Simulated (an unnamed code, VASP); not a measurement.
# Two plane-wave programs on Hg

POSCAR

```
Hg
1.0
    1.9458762201      1.1234521594      2.0358534832
   -1.9458762201      1.1234521594      2.0358534832
    0.0000000000     -2.2469043190      2.0358534831
Hg
1
Direct
    0.0000000000      0.0000000000      0.0000000000
```

Contents of INCAR.step1:

```
PREC     = Accurate       # precision mode
ENCUT    = 520            # plane-wave cutoff, eV
ISMEAR   = -1             # smearing method
SIGMA    = 0.05           # smearing width, eV
LREAL    = False          # projectors in reciprocal space
LASPH    = True           # aspherical terms in the spheres
NELM     = 80             # most SCF steps
NBANDS   = 12             # bands
GGA      = PE             # functional
ALGO     = Normal         # electronic algorithm
EDIFF    = 1E-4           # SCF threshold, eV
LWAVE    = True           # write WAVECAR
LCHARG   = False          # write CHGCAR
```

The input INCAR.step2:

```
PREC     = Accurate       # precision mode
ENCUT    = 520            # plane-wave cutoff, eV
EDIFF    = 1E-7           # SCF threshold, eV
ISMEAR   = -1             # smearing method
SIGMA    = 0.05           # smearing width, eV
LREAL    = False          # projectors in reciprocal space
LASPH    = True           # aspherical terms in the spheres
NELM     = 80             # most SCF steps
ALGO     = Normal         # electronic algorithm
ISIF     = 2              # what is computed and relaxed
LWAVE    = False          # write WAVECAR
LCHARG   = True           # write CHGCAR
METAGGA  = R2SCAN         # meta-GGA
LMIXTAU  = True         
LELF     = True           # ELF
LVHAR    = True         
NBANDS   = 12             # bands
ISTART   = 1
```

KPOINTS

```
regular mesh
0
Gamma
  18 18 18
```

Input for the unnamed code:

```yaml
crystal:
  lattice:
    - [1.9458762201, 1.1234521594, 2.0358534832]
    - [-1.9458762201, 1.1234521594, 2.0358534832]
    - [0.0, -2.246904319, 2.0358534831]
  atoms:
    - { symbol: Hg, position: [0.0, 0.0, 0.0] }
kpoints:
  mp_grid: { grid: [18, 18, 18] }
scf:
  occupations: { method: fermi_dirac, width: 0.05 }
hamiltonian:
  xc: r2scan
  pseudopotentials: { kind: paw }
output:
  forces: true
  stress: true
  eigenvalues: true
  write_density: true
  write_potential: true
  elf: true
  volumetric_format: npy
```

Alike in both runs: task single point; functional r2SCAN; k mesh 18 × 18 × 18; occupations fermi-dirac, width 0.05 eV; no spin polarisation.

|  | VASP | unnamed code |
| --- | --- | --- |
| version | VASP 6.6.1 | unnamed code |
| potentials or method | VASP PAW PBE potentials, release 64 (Hg) | PAW with the unnamed code's default frozen-core files, scalar-relativistic |
| plane-wave cutoff (eV) | 520 | 500 |
| valence electrons in the cell | 12 | 20 |

VASP gave:

* pressure (GPa): 0.4
* traceless stress, the component that is largest in VASP (GPa): 0.08

Task: Estimate the unnamed code's values.

Result: Pressure (GPa): 0.0; traceless stress, the component that is largest in VASP (GPa): -0.03.

VASP's potentials were made for PBE, not for r2SCAN. VASP's potentials hold 12 valence electrons a cell and the unnamed code's 20, so a difference there can come from the potentials and not from the codes.

Spin-orbit coupling is off throughout.

How long it took:

|  | unnamed code | VASP |
| --- | --- | --- |
| wall time | 12 s | not given |
| run on | 1 thread | 1 core |
| processor | Intel Xeon 6975P-C (Granite Rapids) | Intel Xeon Platinum 8259CL (Skylake/Cascade Lake) |
| launch command | `dft run input.yaml --threads 1 --pin off --max-ram 3072MiB --backend cpu --events-out ev --progress --plain --runs-dir out` | `mpirun -np 1 vasp_std > vasp.out` |

Each time is that of a single run on a host shared with other jobs, which can slow it. A run may also have computed things that aren't shown. The unnamed code was a development build.
